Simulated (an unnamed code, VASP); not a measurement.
Given: the input of a run of the unnamed code on WF.

The input input.yaml:

```yaml
crystal:
  lattice:
    - [1.36589, 0.7886, 5.0696]
    - [-1.36589, 0.7886, 5.0696]
    - [0.0, -1.57719, 5.0696]
  atoms:
    - { symbol: W, position: [0.81412, 0.81412, 0.81412] }
    - { symbol: F, position: [0.93712, 0.93712, 0.93712] }
hamiltonian:
  xc: pbe
  pseudopotentials: { kind: paw }
  dispersion: d3bj
kpoints:
  mp_grid: { grid: [11, 11, 11] }
scf:
  occupations: { method: fermi_dirac, width: 0.05 }
output:
  forces: true
  stress: true
  eigenvalues: true
relax:
  f_tol: 0.01
  max_steps: 40
  cell: { stress_tol: 0.05 }
```

Potentials or basis: unnamed-code PAW.

Command:

```bash
$ dft run input.yaml --threads 2 --pin off --max-ram 5632MiB --backend cpu --events-out ev --progress --plain --runs-dir out
```

Question: Translate it to VASP 6.6.1. Potentials there: VASP PAW PBE potentials, release 64 (W_sv, F).

Answer: As run (the cutoff follows the program's own potentials):

File INCAR:

```
SYSTEM = WF
PREC     = Accurate       ! precision mode
ENCUT    = 600            ! plane-wave cutoff, eV
EDIFF    = 1E-6           ! SCF threshold, eV
ISMEAR   = -1             ! smearing method
SIGMA    = 0.05           ! smearing width, eV
LREAL    = .FALSE.        ! projectors in reciprocal space
LASPH    = .TRUE.         ! aspherical terms in the spheres
NELM     = 80             ! most SCF steps
ALGO     = Normal         ! electronic algorithm
ISIF     = 3              ! what is computed and relaxed
LWAVE    = .FALSE.        ! write WAVECAR
LCHARG   = .FALSE.        ! write CHGCAR
GGA      = PE             ! functional
IVDW     = 12             ! dispersion correction
IBRION   = 2              ! ionic algorithm
NSW      = 60             ! ionic steps
EDIFFG   = -0.01          ! ionic threshold
```

Contents of KPOINTS:

```
Automatic mesh
0
G
  11 11 11
  0 0 0
```

The input POSCAR:

```
WF
1.0
    1.3658900000      0.7886000000      5.0696000000
   -1.3658900000      0.7886000000      5.0696000000
    0.0000000000     -1.5771900000      5.0696000000
W F
1 1
Direct
    0.8141200000      0.8141200000      0.8141200000
    0.9371200000      0.9371200000      0.9371200000
```

Potentials or basis: VASP PAW PBE potentials, release 64 (W_sv, F).

Command:

```console
$ cat potpaw_PBE.64/W_sv/POTCAR potpaw_PBE.64/F/POTCAR > POTCAR
$ mpirun -np 1 vasp_std > vasp.out
```

Both were run:

|  | VASP | unnamed code | unnamed code less VASP |
| --- | --- | --- | --- |
| gap on the k mesh at the Fermi level, each at its own relaxed structure (eV) | none | none | - |
| relaxed volume (Å³/atom) | 14.45 | 14.74 | +0.289 |
| relaxed length of the cell vector where the two differ most in proportion (Å) | 4.776 | 4.860 | +0.0838 |

A gap of «none» marks a metal or a gap that the smearing closes.

Neither program's run includes spin-orbit coupling. Noted on the unnamed code's run: the plane-wave basis is chosen anew once the cell has moved, so the energies of steps on either side of that aren't comparable.

How long it took:

- unnamed code: 39 s of wall time on 2 threads of an Arm Neoverse V2, started by `dft run input.yaml --threads 2 --pin off --max-ram 5632MiB --backend cpu --events-out ev --progress --plain --runs-dir out`.

Each run was timed once on a host shared with other jobs, which can slow it. The unnamed code's time covers its whole relaxation, of 10 steps. The unnamed code was a development build. These times show the scale of the cost.
